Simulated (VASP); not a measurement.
# Si2Ge3 (P-6m2) in VASP: a series of runs

The runs below take Si2Ge3 through single point, relaxation of cell and atoms, with PBE.

All numbers are computed with VASP 6.6.1; they aren't measurements. Logs are shortened: lines on timing, memory, paths and dates and some standing lists are left out, and cuts for length are marked.

## (1) The cell of the first run

The structure is hexagonal, space group P-6m2 (No. 187). Conventional cell: a = 3.012 Å, b = 3.012 Å, c = 22.263 Å, α = 90.00°, β = 90.00°, γ = 120.00°. Within 3.4 Å of Si (site symmetry -6m2) lie 12 Si at 2.57 to 3.01 Å. Within 3.7 Å of Si (site symmetry -6m2) lie 6 Ge at 2.81 Å and 6 Si at 3.01 Å. Si (site symmetry 3m) has 9 Si at 2.57 to 3.01 Å and 3 Ge at 2.75 Å within 3.4 Å. Within 3.7 Å of Ge (site symmetry 3m) lie 3 Si at 2.81 Å and 9 Ge at 3.01 to 3.04 Å. Within 3.6 Å of Ge (site symmetry 3m) lie 3 Si at 2.75 Å and 9 Ge at 2.98 to 3.01 Å. Within 3.9 Å of Ge (site symmetry 3m) lie 12 Ge at 2.98 to 3.04 Å.

## (2) Single point, PBE

Input file INCAR:

```
SYSTEM = Si2Ge3
PREC = Accurate
ENCUT = 520
EDIFF = 1E-6
ISMEAR = 0
SIGMA = 0.1
LREAL = .FALSE.
LASPH = .TRUE.
NELM = 100
ALGO = Normal
ISIF = 2
LWAVE = .FALSE.
LCHARG = .TRUE.
GGA = PE
LELF = .TRUE.
LVHAR = .TRUE.
NBANDS = 61
```

Input file KPOINTS:

```
regular mesh
0
G
  6 6 1
  0 0 0
```

Input file POSCAR:

```
Si2Ge3
1.0
    3.0124584294      0.0000000000      0.0000000000
   -1.5062292147      2.6088655277      0.0000000000
    0.0000000000      0.0000000000     22.2626458278
Si Ge
4 6
Direct
    0.3333333333      0.6666666667      0.5000000000
    0.6666666667      0.3333333333      0.0000000000
    0.6666666667      0.3333333333      0.4151773603
    0.6666666667      0.3333333333      0.5848226397
    0.3333333333      0.6666666667      0.9007672033
    0.3333333333      0.6666666667      0.0992327967
    0.3333333333      0.6666666667      0.3196591786
    0.3333333333      0.6666666667      0.6803408214
    0.6666666667      0.3333333333      0.2112238343
    0.6666666667      0.3333333333      0.7887761657
```

Potentials or basis: VASP PAW PBE potentials, release 64 (Si, Ge_d).

Launch:

```
cat potpaw_PBE.64/Si/POTCAR potpaw_PBE.64/Ge_d/POTCAR > POTCAR
mpirun -np 1 vasp_std > vasp.out
```

OUTCAR:

```text
SYSTEM = Si2Ge3
   PREC = Accurate
   ENCUT = 520
   EDIFF = 1E-6
   ISMEAR = 0
   LREAL = .FALSE.
   LASPH = .TRUE.
   NELM = 100
   ISIF = 2
   GGA = PE

 ion  position               nearest neighbor table
   1  0.333  0.667  0.500-   3 2.57   4 2.57   3 2.57   4 2.57   3 2.57   4 2.57
   2  0.667  0.333  0.000-   5 2.81   6 2.81   5 2.81   6 2.81   5 2.81   6 2.81
   3  0.667  0.333  0.415-   1 2.57   1 2.57   1 2.57   7 2.75   7 2.75   7 2.75
   4  0.667  0.333  0.585-   1 2.57   1 2.57   1 2.57   8 2.75   8 2.75   8 2.75
   5  0.333  0.667  0.901-   2 2.81   2 2.81   2 2.81
   6  0.333  0.667  0.099-   2 2.81   2 2.81   2 2.81
   7  0.333  0.667  0.320-   3 2.75   3 2.75   3 2.75
   8  0.333  0.667  0.680-   4 2.75   4 2.75   4 2.75
   9  0.667  0.333  0.211-
  10  0.667  0.333  0.789-

  LATTYP: Found a hexagonal cell.
 ALAT       =     3.0124584294
 C/A-ratio  =     7.3901918813

  Lattice vectors:

 A1 = (   3.0124584294,   0.0000000000,   0.0000000000)
 A2 = (  -1.5062292147,   2.6088655277,   0.0000000000)
 A3 = (   0.0000000000,   0.0000000000,  22.2626458278)

Analysis of symmetry for initial positions (statically):
=====================================================================
 Subroutine PRICEL returns:
 Original cell was already a primitive cell.

 Routine SETGRP: Setting up the symmetry group for a
 hexagonal supercell.

 Subroutine GETGRP returns: Found 12 space group operations
 (whereof 12 operations were pure point group operations)
 out of a pool of 24 trial point group operations.

The static configuration has the point symmetry D_3h.

Analysis of symmetry for dynamics (positions and initial velocities):
=====================================================================
 Subroutine PRICEL returns:
 Original cell was already a primitive cell.

 Routine SETGRP: Setting up the symmetry group for a
 hexagonal supercell.

 Subroutine GETGRP returns: Found 12 space group operations
 (whereof 12 operations were pure point group operations)
 out of a pool of 24 trial point group operations.

The dynamic configuration has the point symmetry D_3h.

 Subroutine INISYM returns: Found 12 space group operations
 (whereof 12 operations are pure point group operations),
 and found     1 'primitive' translations

----------------------------------------------------------------------------------------

                                     Primitive cell

  volume of cell :     174.9643

  direct lattice vectors                    reciprocal lattice vectors
     3.012458429  0.000000000  0.000000000     0.331954788  0.191654186  0.000000000
    -1.506229215  2.608865528  0.000000000     0.000000000  0.383308373  0.000000000
     0.000000000  0.000000000 22.262645828     0.000000000  0.000000000  0.044918291

  length of vectors
     3.012458429  3.012458429 22.262645828     0.383308373  0.383308373  0.044918291

  position of ions in fractional coordinates (direct lattice)
     0.333333333  0.666666667  0.500000000
     0.666666667  0.333333333  0.000000000
     0.666666667  0.333333333  0.415177360
     0.666666667  0.333333333  0.584822640
     0.333333333  0.666666667  0.900767203
     0.333333333  0.666666667  0.099232797
     0.333333333  0.666666667  0.319659179
     0.333333333  0.666666667  0.680340821
     0.666666667  0.333333333  0.211223834
     0.666666667  0.333333333  0.788776166

  ion indices of the primitive-cell ions
   primitive index   ion index
                 1           1
                 2           2
                 3           3
                 4           4
                 5           5
                 6           6
                 7           7
                 8           8
                 9           9
                10          10

----------------------------------------------------------------------------------------

 KPOINTS: regular mesh

Automatic generation of k-mesh.
 Grid dimensions read from file:
 generate k-points for:    6    6    1

 Generating k-lattice:

  Cartesian coordinates                     Fractional coordinates (reciprocal lattice)
     0.055325798  0.031942364  0.000000000     0.166666667 -0.000000000  0.000000000
     0.000000000  0.063884729  0.000000000     0.000000000  0.166666667  0.000000000
     0.000000000  0.000000000  0.044918291     0.000000000  0.000000000  1.000000000

  Length of vectors
     0.063884729  0.063884729  0.044918291

  Shift w.r.t. Gamma in fractional coordinates (k-lattice)
     0.000000000  0.000000000  0.000000000

 Subroutine IBZKPT returns following result:
 ===========================================

 Found      7 irreducible k-points:

 Following reciprocal coordinates:
            Coordinates               Weight
  0.000000  0.000000  0.000000      1.000000
  0.166667  0.000000  0.000000      6.000000
  0.333333  0.000000  0.000000      6.000000
  0.500000  0.000000  0.000000      3.000000
  0.166667  0.166667  0.000000      6.000000
  0.333333  0.166667  0.000000     12.000000
  0.333333  0.333333  0.000000      2.000000
   k-points           NKPTS =      7   k-points in BZ     NKDIM =      7   number of bands    NBANDS=     61
   number of dos      NEDOS =    301   number of ions     NIONS =     10
   total plane-waves  NPLWV =  96768
   dimension x,y,z NGX =    24 NGY =   24 NGZ =  168
   dimension x,y,z NGXF=    48 NGYF=   48 NGZF=  336
   ions per type =               4   6
   NGX,Y,Z   is equivalent  to a cutoff of  13.24, 13.24, 12.55 a.u.
   NGXF,Y,Z  is equivalent  to a cutoff of  26.49, 26.49, 25.09 a.u.
 SYSTEM =  Si2Ge3
   PREC   = accura    normal or accurate (medium, high low for compatibility)
   ISTART =      0    job   : 0-new  1-cont  2-samecut
   ICHARG =      2    charge: 1-file 2-atom 10-const
   ISPIN  =      1    spin polarized calculation?
   LNONCOLLINEAR =      F non collinear calculations
   LSORBIT =      F    spin-orbit coupling
   LASPH  =      T    aspherical Exc in radial PAW
   ENCUT  =  520.0 eV  38.22 Ry    6.18 a.u.   5.60  5.60 41.39*2*pi/ulx,y,z
   NELM   =    100;   NELMIN=  2; NELMDL= -5     # of ELM steps
   EDIFF  = 0.1E-05   stopping-criterion for ELM
   LREAL  =      F    real-space projection
[... 7 lines left out ...]
   TEBEG  =    0.0;   TEEND  =   0.0 temperature during run
   PSTRESS=    0.0 pullay stress
   NELECT =     100.0000    total number of electrons
   NUPDOWN=      -1.0000    fix difference up-down
   EMIN   =  10.00;   EMAX   =-10.00  energy-range for DOS
   EFERMI =   0.00;   METHOD = LEGACY
   ISMEAR =     0;   SIGMA  =   0.10  broadening in eV -4-tet -1-fermi 0-gaus
   EFERMI_NEDOS =   21; number of points for ismear=-14 and -15
   IALGO  =     38    algorithm
   IMIX   =      4    mixing-type and parameters
     AMIX     =   0.40;   BMIX     =  1.00
     AMIX_MAG =   1.60;   BMIX_MAG =  1.00
  volume/ion in A,a.u.               =      17.50       118.07
  Fermi-wavevector in a.u.,A,eV,Ry     =   1.358600  2.567382 25.113556  1.845794
  Thomas-Fermi vector in A             =   2.485420
   LORBIT       =      0    0 simple, 1 ext, 2 COOP (PROOUT), +10 PAW based schemes
   GGA     = PE    functional components
   LHFCALC =     F    Hartree Fock is set to
   AEXX    =    0.0000 exact exchange contribution
   IVDW    =     0    specifies the selected vdW correction
   LEPSILON=     F    determine dielectric tensor
   LRPA    =     F    only Hartree local field effects (RPA)
 non-spin polarized calculation
 Gauss-broadening in eV      SIGMA  =   0.10
  energy-cutoff  :      520.00
  volume of cell :      174.96
 maximum number of plane-waves:      4760
 NGX is ok and might be reduce to    24

 number of electron     100.0000064 magnetization

 Free energy of the ion-electron system (eV)
  ---------------------------------------------------
  ext. energy  EPLUGINS =         0.00000000
  ---------------------------------------------------
  free energy    TOTEN  =       -44.38360522 eV

  energy without entropy =      -44.36939166  energy(sigma->0) =      -44.37649844

 E-fermi :   7.5244     XC(G=0): -11.1625

 val. band max:        7.4493186309   @ k =   0.3333   0.1667   0.0000
 cond. band min:       7.7007712725   @ k =   0.1667   0.1667   0.0000
 fundamental gap:      0.2514526416
 Fermi energy:         7.5243975699

 k-point     1 :       0.0000    0.0000    0.0000
  band No.  band energies     occupation
      1     -17.1663      2.00000
      2     -17.1663      2.00000
      3     -17.1495      2.00000
      4     -17.1495      2.00000
      5     -17.1495      2.00000
      6     -17.1495      2.00000
[... 53 lines left out ...]
     60      15.1734      0.00000
     61      15.1932      0.00000

 k-point     2 :       0.1667    0.0000    0.0000
  band No.  band energies     occupation
      1     -17.1638      2.00000
      2     -17.1638      2.00000
      3     -17.1462      2.00000
      4     -17.1462      2.00000
      5     -17.1294      2.00000
      6     -17.1294      2.00000
[... 53 lines left out ...]
     60      13.2998      0.00000
     61      13.4785      0.00000

 k-point     3 :       0.3333    0.0000    0.0000
  band No.  band energies     occupation
      1     -17.1774      2.00000
      2     -17.1774      2.00000
      3     -17.1495      2.00000
      4     -17.1494      2.00000
      5     -17.1253      2.00000
      6     -17.1252      2.00000
[... 53 lines left out ...]
     60      11.3738      0.00000
     61      11.8427      0.00000

 k-point     4 :       0.5000    0.0000    0.0000
  band No.  band energies     occupation
      1     -17.1851      2.00000
      2     -17.1851      2.00000
      3     -17.1605      2.00000
      4     -17.1605      2.00000
      5     -17.1261      2.00000
      6     -17.1261      2.00000
[... 53 lines left out ...]
     60      10.8395      0.00000
     61      11.1522      0.00000

 k-point     5 :       0.1667    0.1667    0.0000
  band No.  band energies     occupation
      1     -17.1539      2.00000
      2     -17.1539      2.00000
      3     -17.1488      2.00000
      4     -17.1488      2.00000
      5     -17.1415      2.00000
      6     -17.1414      2.00000
[... 53 lines left out ...]
     60      11.2006      0.00000
     61      11.4177      0.00000

 k-point     6 :       0.3333    0.1667    0.0000
  band No.  band energies     occupation
      1     -17.1613      2.00000
      2     -17.1613      2.00000
      3     -17.1548      2.00000
      4     -17.1548      2.00000
      5     -17.1328      2.00000
      6     -17.1328      2.00000
[... 53 lines left out ...]
     60       9.5853      0.00000
     61      10.0473      0.00000

 k-point     7 :       0.3333    0.3333    0.0000
  band No.  band energies     occupation
      1     -17.1502      2.00000
      2     -17.1502      2.00000
      3     -17.1453      2.00000
      4     -17.1452      2.00000
      5     -17.1282      2.00000
      6     -17.1281      2.00000
[... 53 lines left out ...]
     60       8.4866      0.00000
     61       8.5205      0.00000

------------------------ aborting loop because EDIFF is reached ----------------------------------------

  FORCE on cell =-STRESS in cart. coord.  units (eV):
  Direction    XX          YY          ZZ          XY          YZ          ZX
  --------------------------------------------------------------------------------------
  -------------------------------------------------------------------------------------
  Total        0.2153044      0.2153044      0.1996492      0.0000000      0.0000000      0.0000000
  in kB        1.9715780      1.9715780      1.8282211      0.0000000      0.0000000      0.0000000
  external PRESSURE =       1.9237924 kB  Pullay stress =       0.0000000 kB

 VOLUME and BASIS-vectors are now :
 -----------------------------------------------------------------------------
  energy-cutoff  :      520.00
  volume of cell :      174.96
      direct lattice vectors                 reciprocal lattice vectors
     3.012458429  0.000000000  0.000000000     0.331954788  0.191654186  0.000000000
    -1.506229215  2.608865528  0.000000000     0.000000000  0.383308373  0.000000000
     0.000000000  0.000000000 22.262645828     0.000000000  0.000000000  0.044918291

 POSITION                                       TOTAL-FORCE (eV/Angst)
 -----------------------------------------------------------------------------------
     -0.00000      1.73924     11.13132         0.000000      0.000000      0.000000
      1.50623      0.86962      0.00000         0.000000      0.000000      0.000000
      1.50623      0.86962      9.24295         0.000000      0.000000     -0.011695
      1.50623      0.86962     13.01970         0.000000      0.000000      0.011695
     -0.00000      1.73924     20.05346        -0.000000      0.000000     -0.008057
     -0.00000      1.73924      2.20918        -0.000000     -0.000000      0.008057
     -0.00000      1.73924      7.11646         0.000000      0.000000     -0.013984
     -0.00000      1.73924     15.14619         0.000000      0.000000      0.013984
      1.50623      0.86962      4.70240         0.000000      0.000000     -0.016536
      1.50623      0.86962     17.56024        -0.000000      0.000000      0.016536
 -----------------------------------------------------------------------------------
    total drift:                                0.000000     -0.000000     -0.000000

  FREE ENERGIE OF THE ION-ELECTRON SYSTEM (eV)
  ---------------------------------------------------
  free  energy   TOTEN  =       -44.3836052222 eV

  energy  without entropy=      -44.3693916599  energy(sigma->0) =      -44.37649844
```

It took 57 s on 1 thread of Intel Xeon 6975P-C (Granite Rapids), shared host; peak memory 0.3 GiB.

What came out:

```
Free energy            : -44.3836 eV
Pressure               : 0.2 GPa
Largest force          : 0.017 eV/Å
Band gap on the k mesh : zero (bands 50 and 51 overlap by 7.91 eV)
```

Forces in eV/Å, atoms in the order of the input:
```
Si   0.000  0.000  0.000
Si   0.000  0.000  0.000
Si   0.000  0.000 -0.012
Si   0.000  0.000  0.012
Ge   0.000  0.000 -0.008
Ge   0.000  0.000  0.008
Ge   0.000  0.000 -0.014
Ge   0.000  0.000  0.014
Ge   0.000  0.000 -0.017
Ge   0.000  0.000  0.017
```

Levels at points of the mesh, in eV from the Fermi level:
```
           k point  band 45  band 46  band 47  band 48  band 49  band 50  band 51  band 52  band 53  band 54
(0.00, 0.00, 0.00)     1.41     4.55     4.55     5.19     5.48     5.90     5.90     6.10     6.10     6.80
(0.50, 0.00, 0.00)    -3.93    -3.29    -2.72    -1.97    -1.19    -0.86    -0.19     0.91     1.30     1.48
```

Caveat: the k points lie up to 0.40 Å⁻¹ apart, too coarse for converged energies and pressures of a metal.

[end of part 1 of 2]

The gap in the log of VASP goes by the Fermi energy; the results here count the filled bands.